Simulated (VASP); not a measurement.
A run of VASP 6.6.1 is set up as follows.

Contents of INCAR:

```
ALGO     = Normal         # electronic algorithm
EDIFF    = 1E-6           # SCF threshold, eV
ENCUT    = 500            # plane-wave cutoff, eV
GGA      = PE             # functional
GGA_COMPAT= F            
ISIF     = 2              # what is computed and relaxed
ISMEAR   = -1             # smearing method
LASPH    = T              # aspherical terms in the spheres
LCHARG   = T              # write CHGCAR
LELF     = T              # ELF
LREAL    = F              # projectors in reciprocal space
LVHAR    = T            
LWAVE    = F              # write WAVECAR
NBANDS   = 31             # bands
NELM     = 120            # most SCF steps
PREC     = Accurate       # precision mode
SIGMA    = 0.02           # smearing width, eV
```

File KPOINTS:

```
k-points
0
Gamma
  6 6 6
```

POSCAR

```
SiGe3
1.0
    3.8472375560      0.0000000000      0.0000000000
    0.0000000000      3.9699077041      0.0000000000
    0.0000000000      0.0000000000      5.5939547075
Si Ge
1 3
Direct
    0.0000000000      0.0000000000      0.0019567813
    0.0000000000      0.5000000000      0.2422797308
    0.5000000000      0.5000000000      0.5021809112
    0.5000000000      0.0000000000      0.7535825767
```

Potentials or basis: VASP PAW PBE potentials, release 64 (Si, Ge_d).

The run is started by

```console
$ cat potpaw_PBE.64/Si/POTCAR potpaw_PBE.64/Ge_d/POTCAR > POTCAR
$ mpirun -np 1 vasp_std > vasp.out
```

(1) What does it give for the largest force?

(2) Predict the pressure.

(3) Predict the band gap on the k mesh.

## Answers

(1) 0.109 eV/Å.

(2) 5.2 GPa.

(3) 0.02 eV (least direct gap 0.34 eV).

Caveat: the cell differs from its parent crystal (uniaxial x strain -3.1%); the cell stands under pressure.

The PBE single point behind this (4 atoms in its input) took 2.1 min of wall time on one MPI rank of Intel Xeon 8481C. The host was shared, so the time is rough.
